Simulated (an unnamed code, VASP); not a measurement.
# Cu: VASP beside the unnamed code

The input INCAR:

```
SYSTEM = Cu
PREC = Accurate ; ENCUT = 820
EDIFF = 1E-6 ; ISMEAR = 0
SIGMA = 0.15 ; LREAL = .False.
LASPH = .True. ; NELM = 120
ALGO = Normal ; ISIF = 2
LWAVE = .False. ; LCHARG = .False.
GGA = CA ; NBANDS = 16
GGA_COMPAT = .False.
```

File KPOINTS:

```
regular mesh
0
Gamma
  22 22 22
  0 0 0
```

File POSCAR:

```
Cu
1.0
   -1.4273957576      1.4273957576      1.3913500000
    1.4273957576     -1.4273957576      1.3913500000
    1.4273957576      1.4273957576     -1.3913500000
Cu
1
Direct
    0.0000000000      0.0000000000      0.0000000000
```

Input for the unnamed code:

```yaml
crystal:
  lattice:
    - [-1.4273957576, 1.4273957576, 1.39135]
    - [1.4273957576, -1.4273957576, 1.39135]
    - [1.4273957576, 1.4273957576, -1.39135]
  atoms:
    - { symbol: Cu, position: [0.0, 0.0, 0.0] }
basis:
  ecutwfc: 520.0
kpoints:
  mp_grid: { grid: [22, 22, 22] }
hamiltonian:
  xc: lda
  pseudopotentials: { kind: paw, paw: { folder: soft_1 } }
scf:
  occupations: { method: gaussian, width: 0.15 }
output:
  forces: true
  stress: true
  eigenvalues: true
```

Alike in both runs: task single point; functional LDA; k mesh 22 × 22 × 22; occupations gaussian, width 0.15 eV; no spin polarisation.

|  | VASP | unnamed code |
| --- | --- | --- |
| version | VASP 6.6.1 | unnamed code |
| potentials or method | VASP PAW LDA potentials, release 64 (Cu_sv_GW) | scalar-relativistic, plane waves, PAW |
| plane-wave cutoff (eV) | 820 | 520 |
| valence electrons in the cell | 19 | 19 |

|  | VASP | unnamed code | unnamed code less VASP |
| --- | --- | --- | --- |
| gap on the k mesh at the Fermi level (eV) | none | none | - |
| pressure (GPa) | -6.9 | -6.3 | +0.55 |
| traceless stress, the component that is largest in VASP (GPa) | -0.28 | -0.28 | -0.002 |

The unnamed code warns that its potentials were made for another functional, while VASP's fit it. LDA's correlation is that of Perdew and Zunger in VASP and of Perdew and Wang (1992) in the unnamed code. A gap of «none» marks a metal or a gap that the smearing closes.

Time and hardware:

|  | VASP | unnamed code |
| --- | --- | --- |
| wall time | not given | 3.4 s |
| run on | 1 core | 1 thread |
| processor | Intel Xeon 6975P-C (Granite Rapids) | AMD EPYC 9R45 (Zen 5) |
| launch command | `mpirun -np 1 vasp_std > vasp.out` | `dft run input.yaml --threads 1 --pin off --max-ram 2048MiB --backend cpu --events-out ev --progress --plain --runs-dir out` |

Each time is that of a single run on a shared host, so it is rough. A run may also have computed things that aren't shown. The unnamed code was a development build. These times show the scale of the cost.
